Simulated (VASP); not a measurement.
# TiO2 (P2_1/m) in VASP: single point with r2SCAN+U

Aim: the single point of TiO2 with r2SCAN+U.

Everything below comes from runs of VASP 6.6.1. Logs are shortened: lines on timing, memory, paths and dates and some standing lists are left out, and cuts for length are marked.

## 1. The cell of the first run

The structure is monoclinic, space group P2_1/m (No. 11). Conventional cell: a = 3.797 Å, b = 3.797 Å, c = 9.727 Å, α = 90.00°, β = 96.73°, γ = 90.00°. Ti (site symmetry m) has 6 O at 1.95 to 2.29 Å within 2.6 Å. Within 2.6 Å of Ti (site symmetry m) lie 6 O at 1.95 to 1.99 Å. O (site symmetry m) has 3 Ti at 1.95 to 2.29 Å and 1 O at 2.53 Å within 2.6 Å. Within 2.6 Å of O (site symmetry m) lie 3 Ti at 1.95 to 1.99 Å and 2 O at 2.46 Å. Within 2.6 Å of O (site symmetry m) lie 3 Ti at 1.95 to 1.99 Å and 3 O at 2.46 to 2.53 Å. Within 2.6 Å of O (site symmetry m) lie 3 Ti at 1.95 to 1.99 Å and 2 O at 2.46 Å.

## 2. Single point, r2SCAN+U (the part above a cut slid along it)

Input file POSCAR:

```
TiO2
1.0
   -2.6847585539      2.6847645963      0.0201584547
   -2.6847585539     -2.6847645963      0.0201584547
   -0.7330262145     -0.8054293789      9.6659343400
Ti O
4 8
Direct
    0.0000051149     -0.0125051149      0.8750000000
    0.5000051149      0.6374948851      0.3750000000
    0.4999948851      0.2125051149      0.1250000000
    0.9999948851      0.5625051149      0.6250000000
    0.0000008694      0.2256658261      0.0811348886
    0.5000008694      0.5756658261      0.5811348886
    0.4999991306     -0.0256658261      0.9188651114
    0.9999991306      0.6243341739      0.4188651114
    0.4999937073      0.6993395972      0.1688651114
    0.9999937073      0.0493395972      0.6688651114
    0.0000062927      0.5006604028      0.8311348886
    0.5000062927      0.1506604028      0.3311348886
```

Input file INCAR.step1:

```
SYSTEM = TiO2
PREC     = Accurate       ! precision mode
ENCUT    = 520            ! plane-wave cutoff, eV
ISMEAR   = 0              ! smearing method
SIGMA    = 0.05           ! smearing width, eV
LREAL    = .False.        ! projectors in reciprocal space
LASPH    = .True.         ! aspherical terms in the spheres
NELM     = 150            ! most SCF steps
LMAXMIX  = 4              ! l up to which the mixer works
LDAU     = .True.         ! DFT+U
LDAUTYPE = 2            
LDAUL    = 2 -1           ! shell
LDAUU    = 4 0            ! U, eV
LDAUJ    = 0 0          
NBANDS   = 60             ! bands
GGA      = PE             ! functional
ALGO     = Normal         ! electronic algorithm
EDIFF    = 1E-4           ! SCF threshold, eV
LWAVE    = .True.         ! write WAVECAR
LCHARG   = .False.        ! write CHGCAR
KPAR     = 2
```

Input file INCAR.step2:

```
SYSTEM = TiO2
PREC     = Accurate       ! precision mode
ENCUT    = 520            ! plane-wave cutoff, eV
EDIFF    = 1E-6           ! SCF threshold, eV
ISMEAR   = 0              ! smearing method
SIGMA    = 0.05           ! smearing width, eV
LREAL    = .False.        ! projectors in reciprocal space
LASPH    = .True.         ! aspherical terms in the spheres
NELM     = 150            ! most SCF steps
ALGO     = Normal         ! electronic algorithm
ISIF     = 2              ! what is computed and relaxed
LWAVE    = .False.        ! write WAVECAR
LCHARG   = .True.         ! write CHGCAR
LMAXMIX  = 4              ! l up to which the mixer works
LDAU     = .True.         ! DFT+U
LDAUTYPE = 2            
LDAUL    = 2 -1           ! shell
LDAUU    = 4 0            ! U, eV
LDAUJ    = 0 0          
LDAUPRINT= 1            
METAGGA  = R2SCAN         ! meta-GGA
LMIXTAU  = .True.       
LVHAR    = .True.       
NBANDS   = 60             ! bands
ISTART   = 1            
KPAR     = 2
```

Input file KPOINTS:

```
regular mesh
0
Gamma
  6 6 3
  0 0 0
```

Potentials or basis: VASP PAW PBE potentials, release 64 (Ti_sv, O).

Run with:

```sh
> cat potpaw_PBE.64/Ti_sv/POTCAR potpaw_PBE.64/O/POTCAR > POTCAR
> cp INCAR.step1 INCAR
> mpirun -np 2 vasp_std > vasp.out
> cp INCAR.step2 INCAR
> mpirun -np 2 vasp_std > vasp.out
```

OUTCAR:

```text
SYSTEM = TiO2
   PREC = Accurate
   ENCUT = 520
   EDIFF = 1E-6
   ISMEAR = 0
   LREAL = .False.
   LASPH = .True.
   NELM = 150
   ISIF = 2
   METAGGA = R2SCAN
   ISTART = 1

 ion  position               nearest neighbor table
   1  0.000  0.987  0.875-   7 1.95  11 1.95  11 1.95   7 1.95  10 1.99   5 2.29
   2  0.500  0.637  0.375-   8 1.95  12 1.95  12 1.95   8 1.95   6 1.99   9 1.99
   3  0.500  0.213  0.125-   5 1.95   9 1.95   9 1.95   5 1.95  12 1.99   7 2.29
   4  1.000  0.563  0.625-   6 1.95  10 1.95  10 1.95   6 1.95   8 1.99  11 1.99
   5  0.000  0.226  0.081-   3 1.95   3 1.95   1 2.29
   6  0.500  0.576  0.581-   4 1.95   4 1.95   2 1.99
   7  0.500  0.974  0.919-   1 1.95   1 1.95   3 2.29
   8  1.000  0.624  0.419-   2 1.95   2 1.95   4 1.99
   9  0.500  0.699  0.169-   3 1.95   3 1.95   2 1.99
  10  1.000  0.049  0.669-   4 1.95   4 1.95   1 1.99
  11  0.000  0.501  0.831-   1 1.95   1 1.95   4 1.99
  12  0.500  0.151  0.331-   2 1.95   2 1.95   3 1.99

  LATTYP: Found a simple monoclinic cell.
 ALAT       =    10.0190894004
 B/A-ratio  =     0.3789645538
 C/A-ratio  =     1.1595977669
 COS(beta)  =    -0.9490587645

  Lattice vectors:

 A1 = (   1.9517323394,   1.8793352174,   9.6457758853)
 A2 = (  -2.6847585539,   2.6847645963,   0.0201584547)
 A3 = (  -4.6364908933,  -4.5640998137,  -9.6256174306)

Analysis of symmetry for initial positions (statically):
=====================================================================
 Subroutine PRICEL returns:
 Original cell was already a primitive cell.

 Routine SETGRP: Setting up the symmetry group for a
 simple monoclinic supercell.

 Subroutine GETGRP returns: Found  2 space group operations
 (whereof  1 operations were pure point group operations)
 out of a pool of  4 trial point group operations.

The static configuration has the point symmetry C_1 .
 The point group associated with its full space group is S_2 .

Analysis of symmetry for dynamics (positions and initial velocities):
=====================================================================
 Subroutine PRICEL returns:
 Original cell was already a primitive cell.

 Routine SETGRP: Setting up the symmetry group for a
 simple monoclinic supercell.

 Subroutine GETGRP returns: Found  2 space group operations
 (whereof  1 operations were pure point group operations)
 out of a pool of  4 trial point group operations.

The dynamic configuration has the point symmetry C_1 .
 The point group associated with its full space group is S_2 .

 Subroutine INISYM returns: Found  2 space group operations
 (whereof  1 operations are pure point group operations),
 and found     1 'primitive' translations

----------------------------------------------------------------------------------------

                                     Primitive cell

  volume of cell :     139.2637

  direct lattice vectors                    reciprocal lattice vectors
    -2.684758554  2.684764596  0.020158455    -0.186226006  0.186236067  0.001395774
    -2.684758554 -2.684764596  0.020158455    -0.186459179 -0.186236067 -0.029658743
    -0.733026215 -0.805429379  9.665934340     0.000777241  0.000000000  0.103515056

  length of vectors
     3.796879744  3.796879744  9.727092607     0.263374157  0.265199056  0.103517974

  position of ions in fractional coordinates (direct lattice)
     0.000005115  0.987494885  0.875000000
[... 79 lines left out ...]
  0.166667  0.166667  0.000000      2.000000
[... 16 lines left out ...]
  0.333333  0.000000  0.333333      2.000000
  0.500000  0.000000  0.333333      2.000000
 [... further k-points ...]
   k-points           NKPTS =     56   k-points in BZ     NKDIM =     56   number of bands    NBANDS=     60
   number of dos      NEDOS =    301   number of ions     NIONS =     12
   total plane-waves  NPLWV =  56448
   dimension x,y,z NGX =    28 NGY =   28 NGZ =   72
   dimension x,y,z NGXF=    56 NGYF=   56 NGZF=  144
   ions per type =               4   8
   NGX,Y,Z   is equivalent  to a cutoff of  12.26, 12.26, 12.31 a.u.
   NGXF,Y,Z  is equivalent  to a cutoff of  24.52, 24.52, 24.61 a.u.
 SYSTEM =  TiO2
   PREC   = accura    normal or accurate (medium, high low for compatibility)
   ISTART =      1    job   : 0-new  1-cont  2-samecut
   ICHARG =      0    charge: 1-file 2-atom 10-const
   ISPIN  =      1    spin polarized calculation?
   LNONCOLLINEAR =      F non collinear calculations
   LSORBIT =      F    spin-orbit coupling
   LASPH  =      T    aspherical Exc in radial PAW
   ENCUT  =  520.0 eV  38.22 Ry    6.18 a.u.   7.06  7.06 18.09*2*pi/ulx,y,z
   NELM   =    150;   NELMIN=  2; NELMDL=  0     # of ELM steps
   EDIFF  = 0.1E-05   stopping-criterion for ELM
   LREAL  =      F    real-space projection
   EDIFFG = 0.1E-04   stopping-criterion for IOM
   NSW    =      0    number of steps for IOM
   IBRION =     -1    ionic relax: 0-MD 1-quasi-New 2-CG
   NFREE  =      0    steps in history (QN), initial steepest desc. (CG)
   ISIF   =      2    stress and relaxation
   ISYM   =      2    0-nonsym 1-usesym 2-fastsym
   POTIM  = 0.5000    time-step for ionic-motion
   TEBEG  =    0.0;   TEEND  =   0.0 temperature during run
   PSTRESS=    0.0 pullay stress
   NELECT =      96.0000    total number of electrons
   NUPDOWN=      -1.0000    fix difference up-down
   EMIN   =  10.00;   EMAX   =-10.00  energy-range for DOS
   EFERMI =   0.00;   METHOD = LEGACY
   ISMEAR =     0;   SIGMA  =   0.05  broadening in eV -4-tet -1-fermi 0-gaus
   EFERMI_NEDOS =   21; number of points for ismear=-14 and -15
   IALGO  =     38    algorithm
   IMIX   =      4    mixing-type and parameters
     AMIX     =   0.40;   BMIX     =  1.00
     AMIX_MAG =   1.60;   BMIX_MAG =  1.00
  volume/ion in A,a.u.               =      11.61        78.32
  Fermi-wavevector in a.u.,A,eV,Ry     =   1.446170  2.732865 28.455318  2.091407
  Thomas-Fermi vector in A             =   2.564269
   LORBIT       =      0    0 simple, 1 ext, 2 COOP (PROOUT), +10 PAW based schemes
 LDA+U is selected, type is set to LDAUTYPE =  2
   angular momentum for each species LDAUL =     2   -1
   U (eV)           for each species LDAUU =   4.0  0.0
   J (eV)           for each species LDAUJ =   0.0  0.0
   METAGGA = R2SCAN    functional components
   LHFCALC =     F    Hartree Fock is set to
   AEXX    =    0.0000 exact exchange contribution
   IVDW    =     0    specifies the selected vdW correction
   LEPSILON=     F    determine dielectric tensor
   LRPA    =     F    only Hartree local field effects (RPA)
 non-spin polarized calculation
 Gauss-broadening in eV      SIGMA  =   0.05
  energy-cutoff  :      520.00
  volume of cell :      139.26
 maximum number of plane-waves:      3776
   NGX = 15   NGY = 15   NGZ = 37

atom =   1  type =  1  l = 2

 onsite density matrix

spin component  1
[... 116 lines left out ...]
  o =  0.0923  v = -0.0051 -0.7073  0.0048 -0.7069 -0.0056  0.0000  0.0000  0.0000  0.0000  0.0000      0.0000  0.0000  0.0000  0.0000  0.0000  0.0000  0.0000  0.0000  0.0000  0.0000
  o =  0.0923  v =  0.0000  0.0000  0.0000  0.0000  0.0000 -0.0051 -0.7073  0.0048 -0.7069 -0.0056      0.0000  0.0000  0.0000  0.0000  0.0000  0.0000  0.0000  0.0000  0.0000  0.0000
  o =  0.0943  v =  0.0035  0.4576  0.0060 -0.4639  0.7585  0.0000  0.0000  0.0000  0.0000  0.0000      0.0000  0.0000  0.0000  0.0000  0.0000  0.0000  0.0000  0.0000  0.0000  0.0000
  o =  0.0943  v =  0.0000  0.0000  0.0000  0.0000  0.0000  0.0035  0.4576  0.0060 -0.4639  0.7585      0.0000  0.0000  0.0000  0.0000  0.0000  0.0000  0.0000  0.0000  0.0000  0.0000
  o =  0.0947  v =  0.0000  0.0000  0.0000  0.0000  0.0000  0.0041  0.5387  0.0070 -0.5339 -0.6516      0.0000  0.0000  0.0000  0.0000  0.0000  0.0000  0.0000  0.0000  0.0000  0.0000
  o =  0.0947  v =  0.0041  0.5387  0.0070 -0.5339 -0.6516  0.0000  0.0000  0.0000  0.0000  0.0000      0.0000  0.0000  0.0000  0.0000  0.0000  0.0000  0.0000  0.0000  0.0000  0.0000
  o =  0.2440  v =  0.0000  0.0000  0.0000  0.0000  0.0000 -0.9974  0.0072  0.0715  0.0006 -0.0000      0.0000  0.0000  0.0000  0.0000  0.0000  0.0000  0.0000  0.0000  0.0000  0.0000
  o =  0.2440  v = -0.9974  0.0072  0.0715  0.0006 -0.0000  0.0000  0.0000  0.0000  0.0000  0.0000      0.0000  0.0000  0.0000  0.0000  0.0000  0.0000  0.0000  0.0000  0.0000  0.0000
  o =  0.2485  v =  0.0715 -0.0036  0.9974  0.0099  0.0000  0.0000  0.0000  0.0000  0.0000  0.0000      0.0000  0.0000  0.0000  0.0000  0.0000  0.0000  0.0000  0.0000  0.0000  0.0000
  o =  0.2485  v =  0.0000  0.0000  0.0000  0.0000  0.0000  0.0715 -0.0036  0.9974  0.0099  0.0000      0.0000  0.0000  0.0000  0.0000  0.0000  0.0000  0.0000  0.0000  0.0000  0.0000

 number of electron      95.9999995 magnetization

 Free energy of the ion-electron system (eV)
  ---------------------------------------------------
  ext. energy  EPLUGINS =         0.00000000
  ---------------------------------------------------
  free energy    TOTEN  =      -128.35545090 eV

  energy without entropy =     -128.35545090  energy(sigma->0) =     -128.35545090

 E-fermi :   3.5916     XC(G=0): -11.3951

 val. band max:        3.3446819042   @ k =   0.5000   0.5000  -0.0000
 cond. band min:       6.3273539012   @ k =  -0.0000  -0.0000   0.3333
 fundamental gap:      2.9826719969
 Fermi energy:         3.5915991454

 k-point     1 :       0.0000    0.0000    0.0000
  band No.  band energies     occupation
      1     -56.5837      2.00000
      2     -56.5735      2.00000
      3     -56.4730      2.00000
      4     -56.4474      2.00000
      5     -31.8566      2.00000
      6     -31.7814      2.00000
[... 1501 lines left out ...]
     59       8.3915      0.00000
     60       8.3916      0.00000

 [... further k-points ...]

------------------------ aborting loop because EDIFF is reached ----------------------------------------

  FORCE on cell =-STRESS in cart. coord.  units (eV):
  Direction    XX          YY          ZZ          XY          YZ          ZX
  --------------------------------------------------------------------------------------
  -------------------------------------------------------------------------------------
  Total        0.7238062      0.6833253      1.4332514      2.6344182      2.9091984      2.9356090
  in kB        8.3271226      7.8614050     16.4890272     30.3080071     33.4692521     33.7730958
  external PRESSURE =      10.8925183 kB  Pullay stress =       0.0000000 kB

 VOLUME and BASIS-vectors are now :
 -----------------------------------------------------------------------------
  energy-cutoff  :      520.00
  volume of cell :      139.26
      direct lattice vectors                 reciprocal lattice vectors
    -2.684758554  2.684764596  0.020158455    -0.186226006  0.186236067  0.001395774
    -2.684758554 -2.684764596  0.020158455    -0.186459179 -0.186236067 -0.029658743
    -0.733026215 -0.805429379  9.665934340     0.000777241  0.000000000  0.103515056

 POSITION                                       TOTAL-FORCE (eV/Angst)
 -----------------------------------------------------------------------------------
     -3.29260     -3.35593      8.47760        -0.360860     -0.364963      0.522759
     -3.32880     -0.67116      3.64766         0.006345      0.007323     -0.162290
     -2.00452      0.67116      1.22260         0.360860      0.364963     -0.522759
     -4.65308      0.67116      6.07271        -0.006345     -0.007323      0.162290
     -0.66533     -0.67121      0.78879         0.408458      0.410967     -0.403286
     -3.31389     -0.67121      5.63890         0.004588      0.002707      0.181791
     -4.63178     -2.01356      8.91141        -0.408458     -0.410967      0.403286
     -4.66798      0.67121      4.08147        -0.004588     -0.002707     -0.181791
     -3.34370     -0.67121      1.65642         0.312065      0.306257      0.781500
     -3.30750      2.01356      6.48636        -0.043306     -0.044845      0.219952
     -1.95341     -2.01356      8.04379        -0.312065     -0.306257     -0.781500
     -1.98961      0.67121      3.21384         0.043306      0.044845     -0.219952
 -----------------------------------------------------------------------------------
    total drift:                               -0.000020     -0.000020      0.000010

  FREE ENERGIE OF THE ION-ELECTRON SYSTEM (eV)
  ---------------------------------------------------
  free  energy   TOTEN  =      -128.3554508987 eV

  energy  without entropy=     -128.3554508987  energy(sigma->0) =     -128.35545090
```

Wall time 8 min (2 MPI ranks of Intel Xeon 6975P-C (Granite Rapids), shared host); peak memory 0.45 GiB.

What came out:

```yaml
Free_energy: -128.3555 eV
Pressure: 1.1 GPa
Largest_force: 0.895 eV/Å
Band_gap_on_the_k_mesh: 2.98 eV (least direct gap 3.37 eV)
```

Forces on the atoms (eV/Å):
```
Ti  -0.361 -0.365  0.523
Ti   0.006  0.007 -0.162
Ti   0.361  0.365 -0.523
Ti  -0.006 -0.007  0.162
O    0.408  0.411 -0.403
O    0.005  0.003  0.182
O   -0.408 -0.411  0.403
O   -0.005 -0.003 -0.182
O    0.312  0.306  0.781
O   -0.043 -0.045  0.220
O   -0.312 -0.306 -0.781
O    0.043  0.045 -0.220
```

Stress tensor (GPa, compression positive):
```
0.83 3.03 3.38
3.03 0.79 3.35
3.38 3.35 1.65
```

Eigenvalues of the final occupation matrices:
| site | spin | trace | eigenvalues |
| --- | --- | --- | --- |
| site 1 d | 1 | 0.76 | 0.09 0.10 0.11 0.21 0.25 |
| site 1 d | 2 | 0.76 | 0.09 0.10 0.11 0.21 0.25 |
| site 2 d | 1 | 0.77 | 0.09 0.09 0.09 0.24 0.25 |
| site 2 d | 2 | 0.77 | 0.09 0.09 0.09 0.24 0.25 |
| site 3 d | 1 | 0.76 | 0.09 0.10 0.11 0.21 0.25 |
| site 3 d | 2 | 0.76 | 0.09 0.10 0.11 0.21 0.25 |
| site 4 d | 1 | 0.77 | 0.09 0.09 0.09 0.24 0.25 |
| site 4 d | 2 | 0.77 | 0.09 0.09 0.09 0.24 0.25 |

Caveat: the cell differs from its parent crystal (the part above a cut slid along it); the PAW data sets were made with another functional, which shifts forces and pressure a little.
